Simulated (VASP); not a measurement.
Write the native input for VASP 6.6.1 that does the following.

```
Task                               : single point
Functional                         : PBE-based screened hybrid with 75 % exact exchange
Potentials or basis                : VASP PAW PBE potentials, release 64 (Sn_d, Be)
Cutoff                             : 520 eV
k mesh                             : 4 × 4 × 4
Occupations                        : fermi-dirac, width 0.02 eV
Spin                               : no spin polarisation
Dipole correction                  : no
Grid for exact exchange (PRECFOCK) : Normal
Share of exact exchange            : 0.75
Further INCAR settings             : ALGO = Normal; EDIFF = 1e-06; NBANDS = 16
Screening parameter                : 0.1 1/Å
```

The system is Be2Sn.

```
CELL_PARAMETERS angstrom
0.00000 2.90157 2.90157
2.90157 0.00000 2.90157
2.90157 2.90157 0.00000
ATOMIC_POSITIONS crystal
Sn 0.00000 0.00000 0.00000
Be 0.25000 0.25000 0.25000
Be 0.75000 0.75000 0.75000
```

One way to write it, as run:

POSCAR

```
Be2Sn
1.0
    0.0000000000      2.9015655568      2.9015655568
    2.9015655568      0.0000000000      2.9015655568
    2.9015655568      2.9015655568      0.0000000000
Sn Be
1 2
Direct
    0.0000000000      0.0000000000      0.0000000000
    0.2500000000      0.2500000000      0.2500000000
    0.7500000000      0.7500000000      0.7500000000
```

INCAR.step1

```
ALGO = Normal
EDIFF = 1E-5
ENCUT = 520
GGA = PE
GGA_COMPAT = False
ISIF = 2
ISMEAR = -1
LASPH = True
LREAL = False
LWAVE = True
NBANDS = 16
NELM = 120
PREC = Accurate
SIGMA = 0.02
```

INCAR.step2

```
AEXX = 0.75
ALGO = Normal
EDIFF = 1E-6
ENCUT = 520
GGA = PE
GGA_COMPAT = False
HFSCREEN = 0.1
ISIF = 2
ISMEAR = -1
ISTART = 1
LASPH = True
LCHARG = True
LELF = True
LHFCALC = True
LREAL = False
LVHAR = True
LWAVE = False
NBANDS = 16
NELM = 120
PREC = Accurate
PRECFOCK = Normal
SIGMA = 0.02
```

KPOINTS

```
k-points
0
Gamma
  4 4 4
```

Potentials or basis: VASP PAW PBE potentials, release 64 (Sn_d, Be).

Run with:

```bash
$ cat potpaw_PBE.64/Sn_d/POTCAR potpaw_PBE.64/Be/POTCAR > POTCAR
$ cp INCAR.step1 INCAR
$ mpirun -np 1 vasp_std > vasp.out
$ cp INCAR.step2 INCAR
$ mpirun -np 1 vasp_std > vasp.out
```

Results of the run:

```yaml
Pressure: -3.2 GPa
Band_gap_on_the_k_mesh: zero (bands 9 and 10 overlap by 1.77 eV)
```

Caveat: the k points lie up to 0.47 Å⁻¹ apart, too coarse for converged energies and pressures of a metal; the structure was generated, so it needn't be the stable form of Be2Sn; the PAW data sets were made with another functional, which shifts forces and pressure a little; spin-orbit coupling is left out, which moves the levels of the heavy elements.

It took 6.1 min on 1 thread of Intel Xeon 8481C, with other jobs on the host, peak memory 0.29 GiB.
